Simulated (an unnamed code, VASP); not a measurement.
Co in VASP and in the unnamed code

The input INCAR:

```
PREC     = Accurate       # precision mode
ENCUT    = 600            # plane-wave cutoff, eV
EDIFF    = 1E-7           # SCF threshold, eV
ISMEAR   = 0              # smearing method
SIGMA    = 0.1            # smearing width, eV
LREAL    = F              # projectors in reciprocal space
LASPH    = T              # aspherical terms in the spheres
NELM     = 150            # most SCF steps
ALGO     = Normal         # electronic algorithm
ISIF     = 3              # what is computed and relaxed
LWAVE    = F              # write WAVECAR
LCHARG   = F              # write CHGCAR
ISPIN    = 2              # spin polarisation
MAGMOM   = 1.94           # initial moments
LORBIT   = 11             # projections on sites
LMAXMIX  = 4              # l up to which the mixer works
GGA      = PE             # functional
IBRION   = 2              # ionic algorithm
NSW      = 100            # ionic steps
EDIFFG   = -0.005         # ionic threshold
```

The input KPOINTS:

```
regular mesh
0
Gamma
  20 20 20
```

File POSCAR:

```
Co
1.0
    0.0000000000      1.7721000000      1.7721000000
    1.7721000000      0.0000000000      1.7721000000
    1.7721000000      1.7721000000      0.0000000000
Co
1
Direct
    0.0000000000      0.0000000000      0.0000000000
```

Input for the unnamed code:

```yaml
crystal:
  lattice:
    - [0.0, 1.7721, 1.7721]
    - [1.7721, 0.0, 1.7721]
    - [1.7721, 1.7721, 0.0]
  atoms:
    - { symbol: Co, position: [0.0, 0.0, 0.0], spin: 1.94 }
basis:
  ecutwfc: 420
kpoints:
  mp_grid: { grid: [20, 20, 20] }
hamiltonian:
  xc: pbe
scf:
  occupations: { method: gaussian, width: 0.1 }
output:
  forces: true
  stress: true
  eigenvalues: true
  populations: true
magnetization:
  spin_polarized: true
relax:
  adjacent_minimum: "off"
  f_tol: 0.005
  max_steps: 80
  cell: { stress_tol: 0.05 }
```

Alike in both runs: task relaxation of cell and atoms; functional PBE; k mesh 20 × 20 × 20; occupations gaussian, width 0.1 eV; collinear spin.

|  | VASP | unnamed code |
| --- | --- | --- |
| version | VASP 6.6.1 | unnamed code |
| potentials or method | VASP PAW PBE potentials, release 64 (Co) | scalar-relativistic, plane waves, PAW |
| plane-wave cutoff (eV) | 600 | 420 |
| valence electrons in the cell | 9 | 17 |

|  | VASP | unnamed code | unnamed code less VASP |
| --- | --- | --- | --- |
| gap on the k mesh at the Fermi level, each at its own relaxed structure (eV) | none | none | - |
| net moment per atom (μB) | 1.63 | 1.64 | +0.010 |
| size of the moment on the site where the two differ most (μB) | 1.65 | 1.71 | +0.061 |
| relaxed volume (Å³/atom) | 10.86 | 10.91 | +0.042 |
| relaxed length of the cell vector where the two differ most in proportion (Å) | 2.486 | 2.489 | +0.0032 |

Site moments also hang on the region over which each program counts them. A gap of «none» marks a metal or a gap that the smearing closes. VASP's potentials hold 9 valence electrons a cell and the unnamed code's 17, so a difference there can come from the potentials and not from the codes.

How long it took:

- unnamed code: 7.8 s of wall time on 4 threads of an Intel Xeon Platinum 8488C (Sapphire Rapids), started by `dft run input.yaml --threads 4 --pin off --max-ram 11264MiB --backend cpu --events-out ev --progress --plain --runs-dir out`.

Each run was timed once on a shared host, so it is rough. The unnamed code's time covers its whole relaxation, of 5 steps. The unnamed code was a development build.
